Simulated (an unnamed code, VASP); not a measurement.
B3P in VASP and in the unnamed code

```
CELL_PARAMETERS angstrom
3.92763 0.00000 0.00000
-1.96381 3.40143 0.00000
0.00000 0.00000 3.32195
ATOMIC_POSITIONS crystal
B 0.56035 0.43965 0.50000
B 0.56035 0.12070 0.50000
B 0.87930 0.43965 0.50000
P 0.33333 0.66667 0.00000
```

Alike in both runs: task relaxation of cell and atoms; functional PBE; k mesh 6 × 6 × 6; occupations gaussian, width 0.1 eV; no spin polarisation.

```csv
,VASP,unnamed code
version,VASP 6.6.1,unnamed code
potentials or method,"VASP PAW PBE potentials, release 64 (B_h, P)","scalar-relativistic, plane waves, PAW"
plane-wave cutoff (eV),1230,420
valence electrons in the cell,14,14
```

VASP gave:

* gap on the k mesh at the Fermi level, each at its own relaxed structure (eV): none
* relaxed volume (Å³/atom): 9.97
* relaxed length of the cell vector where the two differ most in proportion (Å): 3.285

Q: Estimate the unnamed code's values.

A: gap on the k mesh at the Fermi level, each at its own relaxed structure (eV): none; relaxed volume (Å³/atom): 10.64; relaxed length of the cell vector where the two differ most in proportion (Å): 2.942.

A gap of «none» marks a metal or a gap that the smearing closes. One of these differences is far larger than is usual between the two programs; its cause wasn't traced.

Time and hardware:

- unnamed code: 15 s of wall time on 1 thread of an Arm Neoverse V2, started by `dft run input.yaml --threads 1 --pin off --max-ram 2560MiB --backend cpu --events-out ev --progress --plain --runs-dir out`.

Each time is that of a single run on a shared host, so it is rough. The unnamed code's time covers its whole relaxation, of 7 steps. The unnamed code was a development build.
